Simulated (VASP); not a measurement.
# La3YO2: single point with PBE

Crystal: La3YO2.

```
CELL_PARAMETERS angstrom
0.00000 4.94490 0.00000
0.00000 0.00000 5.48519
9.88981 0.00000 0.00000
ATOMIC_POSITIONS crystal
La 0.00000 0.00000 0.25000
La 0.00000 0.00000 0.75000
La 0.50000 0.00000 0.50000
La 0.50000 0.00000 0.00000
La 0.50000 0.50000 0.25000
La 0.50000 0.50000 0.75000
Y 0.00000 0.50000 0.00000
Y 0.00000 0.50000 0.50000
O 0.00000 0.50000 0.25000
O 0.00000 0.50000 0.75000
O 0.50000 0.50000 0.50000
O 0.50000 0.50000 0.00000
```

| Quantity | Value |
| --- | --- |
| Program | VASP 6.6.1 |
| Task | single point |
| Functional | PBE |
| Potentials or basis | VASP PAW PBE potentials, release 64 (La, Y_sv, O) |
| Cutoff | 600 eV |
| k mesh | 4 × 4 × 2 |
| Occupations | gaussian, width 0.2 eV |
| Spin | no spin polarisation |

```json
{
 "Pressure": "-0.1 GPa",
 "Band gap on the k mesh": "zero (bands 56 and 57 overlap by 0.93 eV)"
}
```

Stress tensor (GPa, compression positive):
```
 0.16  0.00  0.00
 0.00  0.16  0.00
 0.00  0.00 -0.68
```

Levels at points of the mesh, in eV from the Fermi level:
| k point | band 52 | band 53 | band 54 | band 55 | band 56 | band 57 | band 58 | band 59 | band 60 | band 61 |
| --- | --- | --- | --- | --- | --- | --- | --- | --- | --- | --- |
| (0.00, 0.00, 0.00) | -1.58 | -1.40 | -1.11 | -0.99 | -0.48 | -0.46 | 0.26 | 0.69 | 0.85 | 0.97 |
| (0.50, 0.00, 0.00) | -0.48 | -0.46 | -0.19 | -0.19 | 0.18 | 0.26 | 0.28 | 0.52 | 0.69 | 0.97 |
| (0.00, 0.50, 0.00) | -0.52 | -0.30 | -0.05 | 0.04 | 0.29 | 0.32 | 0.32 | 0.41 | 0.56 | 0.74 |
| (0.50, 0.50, 0.00) | -0.62 | -0.30 | -0.05 | 0.04 | 0.29 | 0.56 | 0.75 | 0.85 | 1.02 | 1.07 |
| (0.00, 0.00, 0.50) | -1.75 | -1.29 | -1.29 | -0.92 | -0.92 | -0.64 | -0.64 | 0.70 | 0.70 | 1.39 |
| (0.50, 0.00, 0.50) | -0.61 | -0.61 | -0.61 | -0.10 | -0.10 | 0.63 | 0.63 | 0.68 | 0.68 | 0.76 |
| (0.00, 0.50, 0.50) | -0.81 | -0.05 | -0.05 | -0.02 | -0.02 | 0.05 | 0.05 | 0.25 | 0.25 | 0.48 |
| (0.50, 0.50, 0.50) | -0.62 | -0.33 | -0.33 | -0.30 | -0.30 | 0.88 | 0.88 | 0.91 | 0.91 | 1.44 |

Run time: 21 min on 1 thread of Oxide Virtual Turin-like Processor, on a shared host, peak memory 0.59 GiB.

Caveat: spin-orbit coupling is left out, which moves the levels of the heavy elements.
